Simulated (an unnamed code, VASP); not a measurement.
SrTiO3: VASP beside the unnamed code

INCAR

```
SYSTEM = SrTiO3
PREC = Accurate
ENCUT = 520
EDIFF = 1E-7
ISMEAR = 0
SIGMA = 0.05
LREAL = .False.
LASPH = .True.
NELM = 150
ALGO = Normal
ISIF = 2
LWAVE = .False.
LCHARG = .False.
LMAXMIX = 4
LDAU = .True.
LDAUTYPE = 2
LDAUL = -1 2 -1
LDAUU = 0 4 0
LDAUJ = 0 0 0
LDAUPRINT = 1
GGA = PE
IBRION = 2
NSW = 100
EDIFFG = -0.01
KPAR = 4
```

File KPOINTS:

```
regular mesh
0
Gamma
  6 6 6
  0 0 0
```

File POSCAR:

```
SrTiO3
1.0
    3.9471047620      0.0000000000      0.0000000000
    0.0000000000      3.9471047620      0.0000000000
    0.0000000000      0.0000000000      3.9471047620
Sr Ti O
1 1 3
Direct
   -0.0101140640     -0.0181158283     -0.0180181791
    0.5632721257      0.4997125846      0.5194609738
   -0.0139374521      0.6081247119      0.5685929998
    0.5243685523     -0.0691663790      0.4162036995
    0.4364108382      0.4794449108      0.0137605059
```

Input for the unnamed code:

```yaml
crystal:
  lattice:
    - [3.947104762, 0.0, 0.0]
    - [0.0, 3.947104762, 0.0]
    - [0.0, 0.0, 3.947104762]
  atoms:
    - { symbol: Sr, position: [-0.010114064, -0.0181158283, -0.0180181791] }
    - { symbol: Ti, position: [0.5632721257, 0.4997125846, 0.5194609738] }
    - { symbol: O, position: [-0.0139374521, 0.6081247119, 0.5685929998] }
    - { symbol: O, position: [0.5243685523, -0.069166379, 0.4162036995] }
    - { symbol: O, position: [0.4364108382, 0.4794449108, 0.0137605059] }
basis:
  ecutwfc: 420
kpoints:
  mp_grid: { grid: [6, 6, 6] }
hamiltonian:
  xc: pbe
  hubbard: { sites: [{ species: Ti, l: d, u_eff: 4.0 }] }
scf:
  occupations: { method: gaussian, width: 0.05 }
output:
  forces: true
  stress: true
  eigenvalues: true
relax:
  adjacent_minimum: "off"
  f_tol: 0.01
  max_steps: 80
```

Change from the starting cell: all atoms moved at random, sigma 0.25 Å a component; relaxed back.

Alike in both runs: task relaxation of the atoms; functional PBE; k mesh 6 × 6 × 6; occupations gaussian, width 0.05 eV; no spin polarisation; Hubbard terms Ti d U = 4.0 eV.

```csv
,VASP,unnamed code
version,VASP 6.6.1,unnamed code
potentials or method,"VASP PAW PBE potentials, release 64 (Sr_sv, Ti_sv, O)","scalar-relativistic, plane waves, PAW"
plane-wave cutoff (eV),520,420
valence electrons in the cell,40,40
```

|  | VASP | unnamed code | unnamed code less VASP |
| --- | --- | --- | --- |
| gap on the k mesh at the Fermi level, each at its own relaxed structure (eV) | 2.31 | 2.30 | -0.010 |

The programs project onto different local orbitals, so the same U acts differently, and such runs can settle in different states. The unnamed code's warnings: stress scf threshold loose.

How long it took:

|  | VASP | unnamed code |
| --- | --- | --- |
| wall time | not given | 97 s |
| run on | 4 cores (one MPI rank each) | 1 thread |
| processor | Intel Xeon Platinum 8259CL (Skylake/Cascade Lake) | Intel Xeon Platinum 8488C (Sapphire Rapids) |
| launch command | `mpirun -np 4 vasp_std > vasp.out` | `dft run input.yaml --threads 1 --pin off --max-ram 2560MiB --backend cpu --events-out ev --progress --plain --runs-dir out` |

Each time is that of a single run on a host shared with other jobs, which can slow it. The unnamed code's time covers its whole relaxation, of 6 steps. The unnamed code was a development build.
